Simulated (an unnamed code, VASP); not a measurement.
Two plane-wave programs on Be

```
Be
1.0
    -1.25022    1.25022   -1.25022
    -1.25022   -1.25022    1.25022
     0.00000    8.12640    6.87619
Be
6
Cartesian
  0.0000 6.8761 6.8761
  -1.2502 0.6250 0.6250
  0.0000 1.8752 1.8752
  -1.2502 3.1254 3.1254
  0.0000 4.3756 4.3756
  -1.2502 5.6258 5.6258
```

Alike in both runs: task single point; functional PBE; k mesh 28 × 28 × 6; occupations gaussian, width 0.15 eV; no spin polarisation.

|  | VASP | unnamed code |
| --- | --- | --- |
| version | VASP 6.6.1 | unnamed code |
| potentials or method | VASP PAW PBE potentials, release 64 (Be) | scalar-relativistic, plane waves, PAW |
| plane-wave cutoff (eV) | 520 | 420 |
| valence electrons in the cell | 12 | 12 |

|  | VASP | unnamed code | unnamed code less VASP |
| --- | --- | --- | --- |
| gap on the k mesh at the Fermi level (eV) | none | none | - |
| pressure (GPa) | 2.7 | 2.5 | -0.15 |
| traceless stress, the component that is largest in VASP (GPa) | 7.68 | 7.67 | -0.016 |
| rms of the force components (eV/Å) | 0.378 | 0.377 | -0.0010 |

Atom by atom the forces differ by 0.001 eV/Å (rms over components). A gap of «none» marks a metal or a gap that the smearing closes.

Cost of the runs:

|  | VASP | unnamed code |
| --- | --- | --- |
| wall time | not given | 22 s |
| run on | 1 core | 2 threads |
| processor | Intel Xeon 8259CL | Arm Neoverse V1 |
| launch command | `mpirun -np 1 vasp_std > vasp.out` | `dft run input.yaml --threads 2 --pin off --max-ram 5120MiB --backend cpu --events-out ev --progress --plain --runs-dir out` |

Each time is that of a single run on a host shared with other jobs, which can slow it. A time includes anything else that the run computed. The unnamed code was a development build.
